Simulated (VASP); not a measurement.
# BaTiO3 (P4mm) in VASP: further runs, part 2 of 2

VASP 6.6.1.

### 3 Single point, PBE+U

The input, INCAR:

```
SYSTEM = BaTiO3
ALGO     = Normal         ! electronic algorithm
EDIFF    = 1E-6           ! SCF threshold, eV
ENCUT    = 520            ! plane-wave cutoff, eV
GGA      = PE             ! functional
ISIF     = 2              ! what is computed and relaxed
ISMEAR   = 0              ! smearing method
LASPH    = .True.         ! aspherical terms in the spheres
LCHARG   = .False.        ! write CHGCAR
LDAU     = .True.         ! DFT+U
LDAUJ    = 0 0 0        
LDAUL    = -1 2 -1        ! shell
LDAUPRINT= 1            
LDAUTYPE = 2            
LDAUU    = 0 4 0          ! U, eV
LMAXMIX  = 4              ! l up to which the mixer works
LREAL    = .False.        ! projectors in reciprocal space
LWAVE    = .False.        ! write WAVECAR
NBANDS   = 28             ! bands
NELM     = 150            ! most SCF steps
PREC     = Accurate       ! precision mode
SIGMA    = 0.02           ! smearing width, eV
```

The input, KPOINTS:

```
k-points
0
Gamma
  8 8 8
  0 0 0
```

The input, POSCAR:

```
BaTiO3
1.0
    4.0112014463      0.0000000000      0.0000000000
    0.0000000000      4.0112014463      0.0000000000
    0.0000000000      0.0000000000      4.1267667867
Ba Ti O
1 1 3
Direct
    0.0000000000      0.0000000000     -0.0044913172
    0.5000000000      0.5000000000      0.4811993323
    0.5000000000      0.5000000000      0.0315330395
    0.5000000000      0.0000000000      0.5173794727
    0.0000000000      0.5000000000      0.5173794727
```

Potentials or basis: VASP PAW PBE potentials, release 64 (Ba_sv, Ti_sv, O).

Run with:

```
$ cat potpaw_PBE.64/Ba_sv/POTCAR potpaw_PBE.64/Ti_sv/POTCAR potpaw_PBE.64/O/POTCAR > POTCAR
$ mpirun -np 1 vasp_std > vasp.out
```

OUTCAR:

```text
SYSTEM = BaTiO3
   EDIFF = 1E-6
   ENCUT = 520
   GGA = PE
   ISIF = 2
   ISMEAR = 0
   LASPH = .True.
   LREAL = .False.
   NELM = 150
   PREC = Accurate

 ion  position               nearest neighbor table
   1  0.000  0.000  0.996-   4 2.81   5 2.81   5 2.81   4 2.81   3 2.84   3 2.84   3 2.84   3 2.84
                             4 2.94   5 2.94   5 2.94   4 2.94   2 3.47   2 3.47   2 3.47   2 3.47
   2  0.500  0.500  0.481-   3 1.86   4 2.01   5 2.01   4 2.01   5 2.01   3 2.27   1 3.47   1 3.47
                             1 3.47   1 3.47   1 3.54   1 3.54   1 3.54   1 3.54
   3  0.500  0.500  0.032-   2 1.86   2 2.27   1 2.84   1 2.84   1 2.84   1 2.84
   4  0.500  0.000  0.517-   2 2.01   2 2.01   1 2.81   1 2.81   1 2.94   1 2.94
   5  0.000  0.500  0.517-   2 2.01   2 2.01   1 2.81   1 2.81   1 2.94   1 2.94

  LATTYP: Found a simple tetragonal cell.
 ALAT       =     4.0112014463
 C/A-ratio  =     1.0288106548

  Lattice vectors:

 A1 = (   4.0112014463,   0.0000000000,   0.0000000000)
 A2 = (   0.0000000000,   4.0112014463,   0.0000000000)
 A3 = (   0.0000000000,   0.0000000000,   4.1267667867)

Analysis of symmetry for initial positions (statically):
=====================================================================
 Subroutine PRICEL returns:
 Original cell was already a primitive cell.

 Routine SETGRP: Setting up the symmetry group for a
 simple tetragonal supercell.

 Subroutine GETGRP returns: Found  8 space group operations
 (whereof  8 operations were pure point group operations)
 out of a pool of 16 trial point group operations.

The static configuration has the point symmetry C_4v.

[... 187 lines left out ...]
  o =  0.1121  v =  0.0000  0.0000  0.0000  0.0000  0.0000  0.0000 -1.0000  0.0000 -0.0007  0.0000      0.0000  0.0000  0.0000  0.0000  0.0000  0.0000  0.0000  0.0000  0.0000  0.0000
  o =  0.1121  v =  0.0000  0.0000  0.0000  0.0000  0.0000  0.0000 -0.0007  0.0000  1.0000  0.0000      0.0000  0.0000  0.0000  0.0000  0.0000  0.0000  0.0000  0.0000  0.0000  0.0000
  o =  0.2313  v =  0.0000 -0.0000 -0.0000  0.0000 -1.0000  0.0000  0.0000  0.0000  0.0000  0.0000      0.0000  0.0000  0.0000  0.0000  0.0000  0.0000  0.0000  0.0000  0.0000  0.0000
  o =  0.2313  v =  0.0000  0.0000  0.0000  0.0000  0.0000  0.0000 -0.0000 -0.0000  0.0000 -1.0000      0.0000  0.0000  0.0000  0.0000  0.0000  0.0000  0.0000  0.0000  0.0000  0.0000
  o =  0.2458  v =  0.0000  0.0000  0.0000  0.0000  0.0000  0.0000 -0.0000 -1.0000 -0.0000  0.0000      0.0000  0.0000  0.0000  0.0000  0.0000  0.0000  0.0000  0.0000  0.0000  0.0000
  o =  0.2458  v =  0.0000 -0.0000 -1.0000 -0.0000  0.0000  0.0000  0.0000  0.0000  0.0000  0.0000      0.0000  0.0000  0.0000  0.0000  0.0000  0.0000  0.0000  0.0000  0.0000  0.0000

 number of electron      39.9999986 magnetization

 Free energy of the ion-electron system (eV)
  ---------------------------------------------------
  ext. energy  EPLUGINS =         0.00000000
  ---------------------------------------------------
  free energy    TOTEN  =       -37.31081076 eV

  energy without entropy =      -37.31081076  energy(sigma->0) =      -37.31081076

 E-fermi :   4.1049     XC(G=0): -11.0704

 val. band max:        3.8218084830   @ k =   0.5000   0.5000   0.5000
 cond. band min:       6.0553814431   @ k =   0.0000   0.0000   0.0000
 fundamental gap:      2.2335729601
 Fermi energy:         4.1048957467

 k-point     1 :       0.0000    0.0000    0.0000
  band No.  band energies     occupation
      1     -53.9575      2.00000
      2     -30.1779      2.00000
      3     -30.1066      2.00000
      4     -30.1066      2.00000
      5     -21.2330      2.00000
      6     -13.1666      2.00000
[... 733 lines left out ...]
     27      11.4446      0.00000
     28      12.2601      0.00000

 [... further k-points ...]

------------------------ aborting loop because EDIFF is reached ----------------------------------------

  FORCE on cell =-STRESS in cart. coord.  units (eV):
  Direction    XX          YY          ZZ          XY          YZ          ZX
  --------------------------------------------------------------------------------------
  -------------------------------------------------------------------------------------
  Total        1.3773852      1.3773852      1.5930351      0.0000000      0.0000000      0.0000000
  in kB       33.2358760     33.2358760     38.4394406      0.0000000      0.0000000      0.0000000
  external PRESSURE =      34.9703975 kB  Pullay stress =       0.0000000 kB

 VOLUME and BASIS-vectors are now :
 -----------------------------------------------------------------------------
  energy-cutoff  :      520.00
  volume of cell :       66.40
      direct lattice vectors                 reciprocal lattice vectors
     4.011201446  0.000000000  0.000000000     0.249301865  0.000000000  0.000000000
     0.000000000  4.011201446  0.000000000     0.000000000  0.249301865  0.000000000
     0.000000000  0.000000000  4.126766787     0.000000000  0.000000000  0.242320454

 POSITION                                       TOTAL-FORCE (eV/Angst)
 -----------------------------------------------------------------------------------
      0.00000      0.00000      4.10823         0.000000     -0.000000      0.041561
      2.00560      2.00560      1.98580        -0.000000      0.000000      0.558260
      2.00560      2.00560      0.13013        -0.000000     -0.000000     -0.569851
      2.00560      0.00000      2.13510        -0.000000     -0.000000     -0.014985
      0.00000      2.00560      2.13510         0.000000     -0.000000     -0.014985
 -----------------------------------------------------------------------------------
    total drift:                                0.000000      0.000000      0.000517

  FREE ENERGIE OF THE ION-ELECTRON SYSTEM (eV)
  ---------------------------------------------------
  free  energy   TOTEN  =       -37.3108107568 eV

  energy  without entropy=      -37.3108107568  energy(sigma->0) =      -37.31081076
```

OSZICAR:

```text
N       E                     dE             d eps       ncg     rms          rms(c)
DAV:   1     0.443801561215E+03    0.44380E+03   -0.20849E+04  4200   0.154E+03
DAV:   2    -0.305529793373E+01   -0.44686E+03   -0.42641E+03  4848   0.429E+02
DAV:   3    -0.469942159917E+02   -0.43939E+02   -0.43584E+02  5868   0.134E+02
DAV:   4    -0.491424985438E+02   -0.21483E+01   -0.21437E+01  6408   0.251E+01
DAV:   5    -0.492075284082E+02   -0.65030E-01   -0.65015E-01  5788   0.336E+00    0.231E+01
DAV:   6    -0.371712633755E+02    0.12036E+02   -0.57823E+01  6328   0.674E+01    0.889E+00
DAV:   7    -0.373700924201E+02   -0.19883E+00   -0.76284E+00  5588   0.166E+01    0.562E+00
DAV:   8    -0.373181658847E+02    0.51927E-01   -0.12046E+00  5312   0.951E+00    0.217E+00
DAV:   9    -0.373176159689E+02    0.54992E-03   -0.19225E-01  5244   0.354E+00    0.102E+00
DAV:  10    -0.373232439695E+02   -0.56280E-02   -0.10828E-01  4820   0.201E+00    0.952E-01
DAV:  11    -0.373118610702E+02    0.11383E-01   -0.67091E-02  5556   0.230E+00    0.274E-01
DAV:  12    -0.373107937386E+02    0.10673E-02   -0.42531E-03  5188   0.638E-01    0.612E-02
DAV:  13    -0.373108182439E+02   -0.24505E-04   -0.71252E-04  5508   0.164E-01    0.355E-02
DAV:  14    -0.373108271954E+02   -0.89515E-05   -0.77234E-05  6376   0.787E-02    0.320E-02
DAV:  15    -0.373108136767E+02    0.13519E-04   -0.24991E-05  5896   0.371E-02    0.148E-02
DAV:  16    -0.373108140350E+02   -0.35825E-06   -0.11389E-05  5364   0.279E-02    0.161E-02
DAV:  17    -0.373108107134E+02    0.33215E-05   -0.82438E-06  5388   0.251E-02    0.512E-03
DAV:  18    -0.373108107568E+02   -0.43417E-07   -0.45645E-07  2696   0.449E-03
   1 F= -.37310811E+02 E0= -.37310811E+02  d E =-.215786E-91
```

stdout:

```text
POSCAR found type information on POSCAR BaTiO
 POSCAR found :  3 types and       5 ions
 scaLAPACK will be used
 LDA part: xc-table for (Slater+PW92), standard interpolation
 POSCAR, INCAR and KPOINTS ok, starting setup
 FFT: planning ... GRIDC
 FFT: planning ... GRID_SOFT
 FFT: planning ... GRID
 WAVECAR not read
 entering main loop
```

Wall time 63 s (1 thread of Intel Xeon 6975P-C (Granite Rapids), shared host); peak memory 0.27 GiB.

Results:

```
Free energy            : -37.3108 eV
Pressure               : 3.5 GPa
Largest force          : 0.570 eV/Å
Band gap on the k mesh : 2.23 eV (least direct gap 2.70 eV)
```

Forces in eV/Å, atoms in the order of the input:
```
Ba   0.000  0.000  0.042
Ti   0.000  0.000  0.558
O    0.000  0.000 -0.570
O    0.000  0.000 -0.015
O    0.000  0.000 -0.015
```

Stress tensor (GPa, compression positive):
```
3.32 0.00 0.00
0.00 3.32 0.00
0.00 0.00 3.84
```

Levels at points of the mesh, in eV from the valence-band top:
| k point | band 18 | band 19 | band 20 | band 21 | band 22 | band 23 |
| --- | --- | --- | --- | --- | --- | --- |
| (0.00, 0.00, 0.00) | -0.63 | -0.47 | -0.47 | 2.23 | 2.54 | 2.54 |
| (0.50, 0.00, 0.00) | -1.66 | -1.27 | -1.11 | 2.67 | 3.83 | 3.87 |
| (0.50, 0.50, 0.00) | -1.07 | -1.07 | -0.07 | 3.90 | 3.90 | 4.23 |
| (0.00, 0.00, 0.50) | -1.93 | -0.79 | -0.79 | 2.39 | 3.80 | 3.80 |
| (0.50, 0.00, 0.50) | -1.07 | -1.02 | -0.33 | 3.82 | 3.87 | 4.17 |
| (0.50, 0.50, 0.50) | -0.26 | -0.26 | 0.00 | 4.39 | 4.39 | 4.49 |

Eigenvalues of the final occupation matrices:
```
    site  spin  trace               eigenvalues
site 2 d     1   0.80  0.10 0.11 0.11 0.23 0.25
site 2 d     2   0.80  0.10 0.11 0.11 0.23 0.25
```

Caveat: the cell stands under pressure; spin-orbit coupling is left out, which moves the levels of the heavy elements. A k mesh can miss the band edges.

### 4 Single point, PBE+U (13.68 Å³/atom)

This run uses another cell than the first one, of 13.68 Å³/atom.

The input, INCAR:

```
ALGO = Normal
EDIFF = 1E-6
ENCUT = 520
GGA = PE
ISIF = 2
ISMEAR = 0
LASPH = T
LCHARG = T
LDAU = T
LDAUJ = 0 0 0
LDAUL = -1 2 -1
LDAUPRINT = 1
LDAUTYPE = 2
LDAUU = 0 4 0
LELF = T
LMAXMIX = 4
LREAL = F
LVHAR = T
LWAVE = F
NBANDS = 28
NELM = 150
PREC = Accurate
SIGMA = 0.02
```

The input, KPOINTS:

```
k-points
0
Gamma
  8 8 8
```

The input, POSCAR:

```
BaTiO3
1.0
    4.0138538219      0.0000000000      0.0000000000
    0.0000000000      4.0138538219      0.0000000000
    0.0000000000      0.0000000000      4.2449540490
Ba Ti O
1 1 3
Direct
    0.0000000000      0.0000000000     -0.0131868673
    0.5000000000      0.5000000000      0.4726703757
    0.5000000000      0.5000000000      0.0421297128
    0.5000000000      0.0000000000      0.5206933894
    0.0000000000      0.5000000000      0.5206933894
```

Potentials or basis: VASP PAW PBE potentials, release 64 (Ba_sv, Ti_sv, O).

Run with:

```
$ cat potpaw_PBE.64/Ba_sv/POTCAR potpaw_PBE.64/Ti_sv/POTCAR potpaw_PBE.64/O/POTCAR > POTCAR
$ mpirun -np 1 vasp_std > vasp.out
```

OUTCAR:

```text
EDIFF = 1E-6
   ENCUT = 520
   GGA = PE
   ISIF = 2
   ISMEAR = 0
   LASPH = T
   LREAL = F
   NELM = 150
   PREC = Accurate

 ion  position               nearest neighbor table
   1  0.000  0.000  0.987-   4 2.82   5 2.82   5 2.82   4 2.82   3 2.85   3 2.85   3 2.85   3 2.85
                             4 3.03   5 3.03   5 3.03   4 3.03   2 3.51   2 3.51   2 3.51   2 3.51
   2  0.500  0.500  0.473-   3 1.83   4 2.02   5 2.02   4 2.02   5 2.02   3 2.42   1 3.51   1 3.51
                             1 3.51   1 3.51   1 3.58   1 3.58   1 3.58   1 3.58
   3  0.500  0.500  0.042-   2 1.83   2 2.42   1 2.85   1 2.85   1 2.85   1 2.85
   4  0.500  0.000  0.521-   2 2.02   2 2.02   1 2.82   1 2.82   1 3.03   1 3.03
   5  0.000  0.500  0.521-   2 2.02   2 2.02   1 2.82   1 2.82   1 3.03   1 3.03

  LATTYP: Found a simple tetragonal cell.
 ALAT       =     4.0138538219
 C/A-ratio  =     1.0575756461

  Lattice vectors:

 A1 = (   4.0138538219,   0.0000000000,   0.0000000000)
 A2 = (   0.0000000000,   4.0138538219,   0.0000000000)
 A3 = (   0.0000000000,   0.0000000000,   4.2449540490)

Analysis of symmetry for initial positions (statically):
=====================================================================
 Subroutine PRICEL returns:
 Original cell was already a primitive cell.

 Routine SETGRP: Setting up the symmetry group for a
 simple tetragonal supercell.

 Subroutine GETGRP returns: Found  8 space group operations
 (whereof  8 operations were pure point group operations)
 out of a pool of 16 trial point group operations.

The static configuration has the point symmetry C_4v.

[... 187 lines left out ...]
  o =  0.1163  v =  0.0000 -1.0000  0.0000 -0.0002 -0.0000  0.0000  0.0000  0.0000  0.0000  0.0000      0.0000  0.0000  0.0000  0.0000  0.0000  0.0000  0.0000  0.0000  0.0000  0.0000
  o =  0.1163  v =  0.0000  0.0000  0.0000  0.0000  0.0000  0.0000 -1.0000  0.0000 -0.0002 -0.0000      0.0000  0.0000  0.0000  0.0000  0.0000  0.0000  0.0000  0.0000  0.0000  0.0000
  o =  0.2277  v =  0.0000  0.0000  0.0000  0.0000  0.0000  0.0000  0.0000 -0.0000 -0.0000  1.0000      0.0000  0.0000  0.0000  0.0000  0.0000  0.0000  0.0000  0.0000  0.0000  0.0000
  o =  0.2277  v =  0.0000  0.0000 -0.0000 -0.0000  1.0000  0.0000  0.0000  0.0000  0.0000  0.0000      0.0000  0.0000  0.0000  0.0000  0.0000  0.0000  0.0000  0.0000  0.0000  0.0000
  o =  0.2515  v =  0.0000  0.0000  0.0000  0.0000  0.0000  0.0000  0.0000 -1.0000  0.0000 -0.0000      0.0000  0.0000  0.0000  0.0000  0.0000  0.0000  0.0000  0.0000  0.0000  0.0000
  o =  0.2515  v =  0.0000  0.0000 -1.0000  0.0000 -0.0000  0.0000  0.0000  0.0000  0.0000  0.0000      0.0000  0.0000  0.0000  0.0000  0.0000  0.0000  0.0000  0.0000  0.0000  0.0000

 number of electron      39.9999981 magnetization

 Free energy of the ion-electron system (eV)
  ---------------------------------------------------
  ext. energy  EPLUGINS =         0.00000000
  ---------------------------------------------------
  free energy    TOTEN  =       -37.29260355 eV

  energy without entropy =      -37.29260355  energy(sigma->0) =      -37.29260355

 E-fermi :   3.9520     XC(G=0): -10.9037

 val. band max:        3.6918475712   @ k =   0.5000   0.5000   0.5000
 cond. band min:       5.9334999963   @ k =   0.0000   0.0000   0.0000
 fundamental gap:      2.2416524251
 Fermi energy:         3.9519596146

 k-point     1 :       0.0000    0.0000    0.0000
  band No.  band energies     occupation
      1     -54.1387      2.00000
      2     -30.3976      2.00000
      3     -30.2781      2.00000
      4     -30.2781      2.00000
      5     -21.5589      2.00000
      6     -13.3200      2.00000
[... 733 lines left out ...]
     27      11.1163      0.00000
     28      11.8774      0.00000

 [... further k-points ...]

------------------------ aborting loop because EDIFF is reached ----------------------------------------

  FORCE on cell =-STRESS in cart. coord.  units (eV):
  Direction    XX          YY          ZZ          XY          YZ          ZX
  --------------------------------------------------------------------------------------
  -------------------------------------------------------------------------------------
  Total        0.3397785      0.3397785      0.6612830      0.0000000     -0.0000000      0.0000000
  in kB        7.9599516      7.9599516     15.4917980      0.0000000     -0.0000000      0.0000000
  external PRESSURE =      10.4705671 kB  Pullay stress =       0.0000000 kB

 VOLUME and BASIS-vectors are now :
 -----------------------------------------------------------------------------
  energy-cutoff  :      520.00
  volume of cell :       68.39
      direct lattice vectors                 reciprocal lattice vectors
     4.013853822  0.000000000  0.000000000     0.249137125  0.000000000  0.000000000
     0.000000000  4.013853822  0.000000000     0.000000000  0.249137125  0.000000000
     0.000000000  0.000000000  4.244954049     0.000000000  0.000000000  0.235573810

 POSITION                                       TOTAL-FORCE (eV/Angst)
 -----------------------------------------------------------------------------------
      0.00000      0.00000      4.18898        -0.000000     -0.000000      0.063745
      2.00693      2.00693      2.00646        -0.000000     -0.000000      0.650322
      2.00693      2.00693      0.17884         0.000000      0.000000     -0.664099
      2.00693      0.00000      2.21032        -0.000000     -0.000000     -0.024984
      0.00000      2.00693      2.21032        -0.000000     -0.000000     -0.024984
 -----------------------------------------------------------------------------------
    total drift:                                0.000000      0.000000      0.000353

  FREE ENERGIE OF THE ION-ELECTRON SYSTEM (eV)
  ---------------------------------------------------
  free  energy   TOTEN  =       -37.2926035543 eV

  energy  without entropy=      -37.2926035543  energy(sigma->0) =      -37.29260355
```

Wall time 61 s (1 thread of Intel Xeon 6975P-C (Granite Rapids), shared host); peak memory 0.27 GiB.

Results:

| Item | Value |
| --- | --- |
| Free energy | -37.2926 eV |
| Pressure | 1.0 GPa |
| Largest force | 0.664 eV/Å |
| Band gap on the k mesh | 2.24 eV (least direct gap 2.82 eV) |

Forces on the atoms (eV/Å):
```
Ba   0.000  0.000  0.064
Ti   0.000  0.000  0.650
O    0.000  0.000 -0.664
O    0.000  0.000 -0.025
O    0.000  0.000 -0.025
```

Eigenvalues of the final occupation matrices:
```
    site  spin  trace               eigenvalues
site 2 d     1   0.81  0.10 0.12 0.12 0.23 0.25
site 2 d     2   0.81  0.10 0.12 0.12 0.23 0.25
```

Caveat: spin-orbit coupling is left out, which moves the levels of the heavy elements.
